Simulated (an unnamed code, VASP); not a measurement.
**TiN: VASP beside the unnamed code**

The input INCAR:

```
SYSTEM = TiN
  PREC = Accurate
  ENCUT = 520
  EDIFF = 1E-6
  ISMEAR = 1
  SIGMA = 0.1
  LREAL = .False.
  LASPH = .True.
  NELM = 120
  ALGO = Normal
  ISIF = 2
  LWAVE = .False.
  LCHARG = .False.
  LDIPOL = .True.
  IDIPOL = 3
  DIPOL = 0.5 0.5 0.346
  GGA = PE
  NBANDS = 44
  GGA_COMPAT = .False.
  NELMDL = -8
```

File KPOINTS:

```
regular mesh
0
Gamma
  18 18 1
  0 0 0
```

The input POSCAR:

```
TiN
1.0
    3.0028735221      0.0000000000      0.0000000000
    0.0000000000      3.0028735221      0.0000000000
    0.0000000000      0.0000000000     26.4269002206
Ti N
4 4
Direct
    0.0000000000      0.0000000000      0.2270413840
    0.5000000000      0.5000000000      0.3060373807
    0.0000000000      0.0000000000      0.3854115254
    0.5000000000      0.5000000000      0.4639001379
    0.5000000000      0.5000000000      0.2270413840
    0.0000000000      0.0000000000      0.3039878319
    0.5000000000      0.5000000000      0.3866349287
    0.0000000000      0.0000000000      0.4658298973
```

Input for the unnamed code:

```yaml
crystal:
  lattice:
    - [3.0028735221, 0.0, 0.0]
    - [0.0, 3.0028735221, 0.0]
    - [0.0, 0.0, 26.4269002206]
  atoms:
    - { symbol: Ti, position: [0.0, 0.0, 0.227041384] }
    - { symbol: "N", position: [0.5, 0.5, 0.227041384] }
    - { symbol: Ti, position: [0.5, 0.5, 0.3060373807] }
    - { symbol: "N", position: [0.0, 0.0, 0.3039878319] }
    - { symbol: Ti, position: [0.0, 0.0, 0.3854115254] }
    - { symbol: "N", position: [0.5, 0.5, 0.3866349287] }
    - { symbol: Ti, position: [0.5, 0.5, 0.4639001379] }
    - { symbol: "N", position: [0.0, 0.0, 0.4658298973] }
basis:
  ecutwfc: 420
kpoints:
  mp_grid: { grid: [18, 18, 1] }
hamiltonian:
  xc: pbe
  pseudopotentials: { kind: paw, paw: { folder: soft_1 } }
scf:
  occupations: { method: methfessel_paxton, width: 0.1 }
  n_extra_bands: 10
  max_iter: 160
output:
  forces: true
  eigenvalues: true
  write_density: true
  write_potential: true
  elf: true
  volumetric_format: npy
efield:
  axis: 3
  dipole_correction: true
```

Alike in both runs: task single point; functional PBE; k mesh 18 × 18 × 1; occupations methfessel-paxton of order 1, width 0.1 eV; no spin polarisation.

|  | VASP | unnamed code |
| --- | --- | --- |
| version | VASP 6.6.1 | unnamed code |
| potentials or method | VASP PAW PBE potentials, release 64 (Ti_sv, N) | scalar-relativistic, plane waves, PAW |
| plane-wave cutoff (eV) | 520 | 420 |
| valence electrons in the cell | 68 | 68 |

VASP gave:

- gap on the k mesh at the Fermi level (eV): none
- rms of the force components (eV/Å): 0.546

Question: Estimate the unnamed code's values.

Answer: gap on the k mesh at the Fermi level (eV): none; rms of the force components (eV/Å): 0.549.

A gap of «none» marks a metal or a gap that the smearing closes. The unnamed code's warnings: vacuum below fermi, xc potential rough in thin density.

Cost of the runs:

|  | VASP | unnamed code |
| --- | --- | --- |
| wall time | not given | 30 s |
| run on | 1 core | 4 threads |
| processor | virtual AMD Turin | Intel Xeon Platinum 8259CL (Skylake/Cascade Lake) |
| launch command | `mpirun -np 1 vasp_std > vasp.out` | `dft run input.yaml --threads 4 --pin off --max-ram 12288MiB --backend cpu --events-out ev --progress --plain --runs-dir out` |

Each time is that of a single run on a shared host, so it is rough. A time includes anything else that the run computed. The unnamed code was a development build. These times show the scale of the cost.
